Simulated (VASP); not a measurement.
# MnS (F-43m) in VASP: single point with r2SCAN

Aim: the single point of MnS with r2SCAN.

Program: VASP 6.6.1. These are calculated values, not measurements. Logs are shortened: lines on timing, memory, paths and dates and some standing lists are left out, and cuts for length are marked.

### Step 1. The cell of the first run

Symmetry: F-43m, No. 216, cubic system. The conventional cell has a = 5.647 Å, b = 5.647 Å, c = 5.647 Å, α = 90.00°, β = 90.00°, γ = 90.00°. Mn (site symmetry -43m) has 4 S at 2.45 Å within 3.2 Å. S (site symmetry -43m) has 4 Mn at 2.45 Å within 3.2 Å.

### Step 2. Single point, r2SCAN, collinear spin, ferromagnetic start

Contents of POSCAR:

```
MnS
1.0
    0.0000000000      2.8236946582      2.8236946582
    2.8236946582      0.0000000000      2.8236946582
    2.8236946582      2.8236946582      0.0000000000
Mn S
1 1
Direct
    0.0000000000      0.0000000000      0.0000000000
    0.7500000000      0.7500000000      0.7500000000
```

Contents of INCAR.step1:

```
PREC     = Accurate       # precision mode
ENCUT    = 520            # plane-wave cutoff, eV
ISMEAR   = -1             # smearing method
SIGMA    = 0.05           # smearing width, eV
LREAL    = F              # projectors in reciprocal space
LASPH    = T              # aspherical terms in the spheres
NELM     = 150            # most SCF steps
ISPIN    = 2              # spin polarisation
MAGMOM   = 4 0            # initial moments
LMAXMIX  = 4              # l up to which the mixer works
NBANDS   = 20             # bands
GGA      = PE             # functional
ALGO     = Normal         # electronic algorithm
EDIFF    = 1E-4           # SCF threshold, eV
LWAVE    = T              # write WAVECAR
LCHARG   = F              # write CHGCAR
```

Contents of INCAR.step2:

```
PREC     = Accurate       # precision mode
ENCUT    = 520            # plane-wave cutoff, eV
EDIFF    = 1E-6           # SCF threshold, eV
ISMEAR   = -1             # smearing method
SIGMA    = 0.05           # smearing width, eV
LREAL    = F              # projectors in reciprocal space
LASPH    = T              # aspherical terms in the spheres
NELM     = 150            # most SCF steps
ALGO     = Normal         # electronic algorithm
ISIF     = 2              # what is computed and relaxed
LWAVE    = F              # write WAVECAR
LCHARG   = F              # write CHGCAR
ISPIN    = 2              # spin polarisation
MAGMOM   = 4 0            # initial moments
LORBIT   = 11             # projections on sites
LMAXMIX  = 4              # l up to which the mixer works
METAGGA  = R2SCAN         # meta-GGA
LMIXTAU  = T            
NBANDS   = 20             # bands
ISTART   = 1
```

Contents of KPOINTS:

```
Automatic mesh
0
Gamma
  9 9 9
```

Potentials or basis: VASP PAW PBE potentials, release 64 (Mn_pv, S).

On the command line:

```console
cat potpaw_PBE.64/Mn_pv/POTCAR potpaw_PBE.64/S/POTCAR > POTCAR
cp INCAR.step1 INCAR
mpirun -np 1 vasp_std > vasp.out
cp INCAR.step2 INCAR
mpirun -np 1 vasp_std > vasp.out
```

OUTCAR:

```text
PREC = Accurate
   ENCUT = 520
   EDIFF = 1E-6
   ISMEAR = -1
   LREAL = F
   LASPH = T
   NELM = 150
   ISIF = 2
   ISPIN = 2
   LORBIT = 11
   METAGGA = R2SCAN
   ISTART = 1

 ion  position               nearest neighbor table
   1  0.000  0.000  0.000-   2 2.45   2 2.45   2 2.45   2 2.45
   2  0.750  0.750  0.750-   1 2.45   1 2.45   1 2.45   1 2.45

  LATTYP: Found a face centered cubic cell.
 ALAT       =     5.6473893164

  Lattice vectors:

 A1 = (   0.0000000000,   2.8236946582,   2.8236946582)
 A2 = (   2.8236946582,   0.0000000000,   2.8236946582)
 A3 = (   2.8236946582,   2.8236946582,   0.0000000000)

Analysis of symmetry for initial positions (statically):
=====================================================================
 Subroutine PRICEL returns:
 Original cell was already a primitive cell.

 Routine SETGRP: Setting up the symmetry group for a
 face centered cubic supercell.

 Subroutine GETGRP returns: Found 24 space group operations
 (whereof 24 operations were pure point group operations)
 out of a pool of 48 trial point group operations.

The static configuration has the point symmetry T_d .

Analysis of symmetry for dynamics (positions and initial velocities):
=====================================================================
 Subroutine PRICEL returns:
 Original cell was already a primitive cell.

 Routine SETGRP: Setting up the symmetry group for a
 face centered cubic supercell.

 Subroutine GETGRP returns: Found 24 space group operations
 (whereof 24 operations were pure point group operations)
 out of a pool of 48 trial point group operations.

The dynamic configuration has the point symmetry T_d .

Analysis of structural, dynamic, and magnetic symmetry:
=====================================================================
 Subroutine PRICEL returns:
 Original cell was already a primitive cell.

 Routine SETGRP: Setting up the symmetry group for a
 face centered cubic supercell.

 Subroutine GETGRP returns: Found 24 space group operations
 (whereof 24 operations were pure point group operations)
 out of a pool of 48 trial point group operations.

The overall configuration has the point symmetry T_d .

 Subroutine INISYM returns: Found 24 space group operations
 (whereof 24 operations are pure point group operations),
 and found     1 'primitive' translations

----------------------------------------------------------------------------------------

                                     Primitive cell

  volume of cell :      45.0281

  direct lattice vectors                    reciprocal lattice vectors
     0.000000000  2.823694658  2.823694658    -0.177072970  0.177072970  0.177072970
     2.823694658  0.000000000  2.823694658     0.177072970 -0.177072970  0.177072970
     2.823694658  2.823694658  0.000000000     0.177072970  0.177072970 -0.177072970

  length of vectors
     3.993307282  3.993307282  3.993307282     0.306699381  0.306699381  0.306699381

  position of ions in fractional coordinates (direct lattice)
     0.000000000  0.000000000  0.000000000
     0.750000000  0.750000000  0.750000000

  ion indices of the primitive-cell ions
   primitive index   ion index
                 1           1
                 2           2

----------------------------------------------------------------------------------------

 KPOINTS: Automatic mesh

Automatic generation of k-mesh.
 Grid dimensions read from file:
 generate k-points for:    9    9    9

 Generating k-lattice:

  Cartesian coordinates                     Fractional coordinates (reciprocal lattice)
    -0.019674774  0.019674774  0.019674774     0.111111111  0.000000000  0.000000000
     0.019674774 -0.019674774  0.019674774     0.000000000  0.111111111  0.000000000
     0.019674774  0.019674774 -0.019674774     0.000000000  0.000000000  0.111111111

  Length of vectors
     0.034077709  0.034077709  0.034077709

  Shift w.r.t. Gamma in fractional coordinates (k-lattice)
     0.000000000  0.000000000  0.000000000

 Subroutine IBZKPT returns following result:
 ===========================================

 Found     35 irreducible k-points:

 Following reciprocal coordinates:
            Coordinates               Weight
  0.000000  0.000000  0.000000      1.000000
  0.111111  0.000000  0.000000      8.000000
  0.222222  0.000000  0.000000      8.000000
  0.333333  0.000000  0.000000      8.000000
  0.444444  0.000000  0.000000      8.000000
  0.111111  0.111111  0.000000      6.000000
[... 16 lines left out ...]
 -0.333333  0.333333  0.000000     12.000000
  0.444444  0.444444  0.000000      6.000000
 [... further k-points ...]
   k-points           NKPTS =     35   k-points in BZ     NKDIM =     35   number of bands    NBANDS=     20
   number of dos      NEDOS =    301   number of ions     NIONS =      2
   total plane-waves  NPLWV =  27000
   dimension x,y,z NGX =    30 NGY =   30 NGZ =   30
   dimension x,y,z NGXF=    60 NGYF=   60 NGZF=   60
   ions per type =               1   1
   NGX,Y,Z   is equivalent  to a cutoff of  12.49, 12.49, 12.49 a.u.
   NGXF,Y,Z  is equivalent  to a cutoff of  24.98, 24.98, 24.98 a.u.
 SYSTEM =  unknown system
   PREC   = accura    normal or accurate (medium, high low for compatibility)
   ISTART =      1    job   : 0-new  1-cont  2-samecut
   ICHARG =      0    charge: 1-file 2-atom 10-const
   ISPIN  =      2    spin polarized calculation?
   LNONCOLLINEAR =      F non collinear calculations
   LSORBIT =      F    spin-orbit coupling
   LASPH  =      T    aspherical Exc in radial PAW
   ENCUT  =  520.0 eV  38.22 Ry    6.18 a.u.   7.42  7.42  7.42*2*pi/ulx,y,z
   NELM   =    150;   NELMIN=  2; NELMDL=  0     # of ELM steps
   EDIFF  = 0.1E-05   stopping-criterion for ELM
   LREAL  =      F    real-space projection
   EDIFFG = 0.1E-04   stopping-criterion for IOM
   NSW    =      0    number of steps for IOM
   IBRION =     -1    ionic relax: 0-MD 1-quasi-New 2-CG
   NFREE  =      0    steps in history (QN), initial steepest desc. (CG)
   ISIF   =      2    stress and relaxation
   ISYM   =      2    0-nonsym 1-usesym 2-fastsym
   POTIM  = 0.5000    time-step for ionic-motion
   TEBEG  =    0.0;   TEEND  =   0.0 temperature during run
   PSTRESS=    0.0 pullay stress
   NELECT =      19.0000    total number of electrons
   NUPDOWN=      -1.0000    fix difference up-down
   EMIN   =  10.00;   EMAX   =-10.00  energy-range for DOS
   EFERMI =   0.00;   METHOD = LEGACY
   ISMEAR =    -1;   SIGMA  =   0.05  broadening in eV -4-tet -1-fermi 0-gaus
   EFERMI_NEDOS =   21; number of points for ismear=-14 and -15
   IALGO  =     38    algorithm
   IMIX   =      4    mixing-type and parameters
     AMIX     =   0.40;   BMIX     =  1.00
     AMIX_MAG =   1.60;   BMIX_MAG =  1.00
  volume/ion in A,a.u.               =      22.51       151.93
  Fermi-wavevector in a.u.,A,eV,Ry     =   1.227906  2.320405 20.514212  1.507752
  Thomas-Fermi vector in A             =   2.362851
   LORBIT       =     11    0 simple, 1 ext, 2 COOP (PROOUT), +10 PAW based schemes
   METAGGA = R2SCAN    functional components
   LHFCALC =     F    Hartree Fock is set to
   AEXX    =    0.0000 exact exchange contribution
   IVDW    =     0    specifies the selected vdW correction
   LEPSILON=     F    determine dielectric tensor
   LRPA    =     F    only Hartree local field effects (RPA)
 spin polarized calculation
  energy-cutoff  :      520.00
  volume of cell :       45.03
 maximum number of plane-waves:      1243
 NGX is ok and might be reduce to    30

 number of electron      18.9999993 magnetization       4.9999811

 Free energy of the ion-electron system (eV)
  ---------------------------------------------------
  ext. energy  EPLUGINS =         0.00000000
  ---------------------------------------------------
  free energy    TOTEN  =       -24.88058686 eV

  energy without entropy =      -24.88057829  energy(sigma->0) =      -24.88058257

 E-fermi :   4.4394     XC(G=0):  -9.7451

 val. band max:        4.1089575388   @ k =   0.0000   0.0000   0.0000
 cond. band min:       4.8659859380   @ k =   0.4444   0.4444   0.0000
 fundamental gap:      0.7570283992
 Fermi energy:         4.4394456946

 spin component 1

 k-point     1 :       0.0000    0.0000    0.0000
  band No.  band energies     occupation
      1     -48.9804      1.00000
      2     -48.9804      1.00000
      3     -48.9803      1.00000
      4     -10.1945      1.00000
      5      -1.0537      1.00000
      6      -1.0537      1.00000
[... 12 lines left out ...]
     19      16.4143      0.00000
     20      17.2018      0.00000

 k-point     2 :       0.1111    0.0000    0.0000
  band No.  band energies     occupation
      1     -48.9808      1.00000
      2     -48.9805      1.00000
      3     -48.9804      1.00000
      4     -10.1244      1.00000
      5      -1.1379      1.00000
      6      -1.0225      1.00000
[... 498 lines left out ...]
 k-point    24 :       0.4444    0.4444    0.0000
  band No.  band energies     occupation
      1     -48.9831      1.00000
      2     -48.9815      1.00000
      3     -48.9814      1.00000
      4      -9.3478      1.00000
      5      -1.8506      1.00000
      6      -0.3874      1.00000
[... 12 lines left out ...]
     19      17.9645      0.00000
     20      17.9646      0.00000

 [... further k-points ...]

 spin component 2

 k-point     1 :       0.0000    0.0000    0.0000
  band No.  band energies     occupation
      1     -42.7744      1.00000
      2     -42.7744      1.00000
      3     -42.7743      1.00000
      4      -9.8811      1.00000
      5       0.9516      1.00000
      6       0.9516      1.00000
[... 12 lines left out ...]
     19      17.7275      0.00000
     20      18.4109      0.00000

 k-point     2 :       0.1111    0.0000    0.0000
  band No.  band energies     occupation
      1     -42.7750      1.00000
      2     -42.7745      1.00000
      3     -42.7744      1.00000
      4      -9.8136      1.00000
      5       0.6624      1.00000
      6       0.9583      1.00000
[... 498 lines left out ...]
 k-point    24 :       0.4444    0.4444    0.0000
  band No.  band energies     occupation
      1     -42.7791      1.00000
      2     -42.7762      1.00000
      3     -42.7762      1.00000
      4      -9.0644      1.00000
      5      -0.8672      1.00000
      6       0.7968      1.00000
[... 12 lines left out ...]
     19      18.7958      0.00000
     20      18.7958      0.00000

 [... further k-points ...]
[... 5 lines left out ...]
  --------------------------------------------------------------------------------------
  -------------------------------------------------------------------------------------
  Total        0.0106416      0.0106416      0.0106416     -0.0000000      0.0000000      0.0000000
  in kB        0.3786478      0.3786478      0.3786478     -0.0000000      0.0000000      0.0000000
  external PRESSURE =       0.3786478 kB  Pullay stress =       0.0000000 kB

 VOLUME and BASIS-vectors are now :
 -----------------------------------------------------------------------------
  energy-cutoff  :      520.00
  volume of cell :       45.03
      direct lattice vectors                 reciprocal lattice vectors
     0.000000000  2.823694658  2.823694658    -0.177072970  0.177072970  0.177072970
     2.823694658  0.000000000  2.823694658     0.177072970 -0.177072970  0.177072970
     2.823694658  2.823694658  0.000000000     0.177072970  0.177072970 -0.177072970

 POSITION                                       TOTAL-FORCE (eV/Angst)
 -----------------------------------------------------------------------------------
      0.00000      0.00000      0.00000         0.000000     -0.000000     -0.000000
      4.23554      4.23554      4.23554        -0.000000      0.000000      0.000000
 -----------------------------------------------------------------------------------
    total drift:                               -0.000009     -0.000009     -0.000009

  FREE ENERGIE OF THE ION-ELECTRON SYSTEM (eV)
  ---------------------------------------------------
  free  energy   TOTEN  =       -24.8805868585 eV

  energy  without entropy=      -24.8805782899  energy(sigma->0) =      -24.88058257

 total charge

# of ion       s       p       d       tot
------------------------------------------
    1        0.266   6.202   4.871  11.340
    2        1.302   2.487   0.000   3.789
--------------------------------------------------
tot          1.568   8.689   4.871  15.128

 magnetization (x)

# of ion       s       p       d       tot
------------------------------------------
    1        0.048   0.061   4.367   4.476
    2        0.013   0.059   0.000   0.072
--------------------------------------------------
tot          0.061   0.120   4.367   4.548
```

Run time: 1.9 min. Hardware: 1 thread of Intel Xeon 6975P-C (Granite Rapids), shared host; peak memory 0.22 GiB.

Results:

| Item | Value |
| --- | --- |
| Free energy | -24.8806 eV |
| Pressure | 0.0 GPa |
| Band gap on the k mesh | 0.76 eV (least direct gap 1.23 eV) |
| Net moment | 5.00 μB per cell |
| Site moments | Mn +4.48; S +0.07 μB |
| Valence electrons inside the program's atomic spheres | Mn 11.34; S 3.79 |

Caveat: the PAW data sets were made with another functional, which shifts forces and pressure a little; an odd mesh through Γ misses points on the zone boundary, where band edges can lie; a cell with one magnetic atom can't hold antiferromagnetic order, which such compounds often take.
